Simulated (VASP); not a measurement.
A run of VASP 6.6.1 is set up as follows.

INCAR

```
PREC = Accurate
ENCUT = 520
EDIFF = 1E-6
ISMEAR = -1
SIGMA = 0.05
LREAL = F
LASPH = T
NELM = 150
ALGO = Normal
ISIF = 2
LWAVE = F
LCHARG = T
ISPIN = 2
MAGMOM = 6 0
LORBIT = 11
LMAXMIX = 6
GGA = PE
LELF = T
LVHAR = T
NBANDS = 24
```

File KPOINTS:

```
Automatic mesh
0
Gamma
  11 11 11
```

Contents of POSCAR:

```
TbSe
1.0
    0.0000000000      2.8283876931      2.9566150000
    2.8283876931      0.0000000000      2.9566150000
    2.8283876931      2.8283876931      0.0000000000
Tb Se
1 1
Direct
    0.0000000000      0.0000000000      0.0000000000
    0.5000000000      0.5000000000      0.5000000000
```

Potentials or basis: VASP PAW PBE potentials, release 64 (Tb, Se).

Run with:

```console
$ cat potpaw_PBE.64/Tb/POTCAR potpaw_PBE.64/Se/POTCAR > POTCAR
$ mpirun -np 1 vasp_std > vasp.out
```

Task: What does it give for the site moments?

Result: Tb +5.50; Se -0.02 μB.

Task: Predict the net moment.

Result: 5.57 μB per cell.

Task: Estimate the pressure.

Result: 4.7 GPa.

Stress tensor (GPa, compression positive):
```
 7.36  0.00  0.00
 0.00  7.36  0.00
 0.00  0.00 -0.48
```

Caveat: the magnetic or orbital state may not be the lowest; the cell stands under pressure. The state reached can hang on the start; a lower one may exist.

The PBE single point behind this (2 atoms in its input) took 5.8 min of wall time on one MPI rank of Intel Xeon 6975P-C (Granite Rapids). The host was shared with other jobs, which can slow a run.
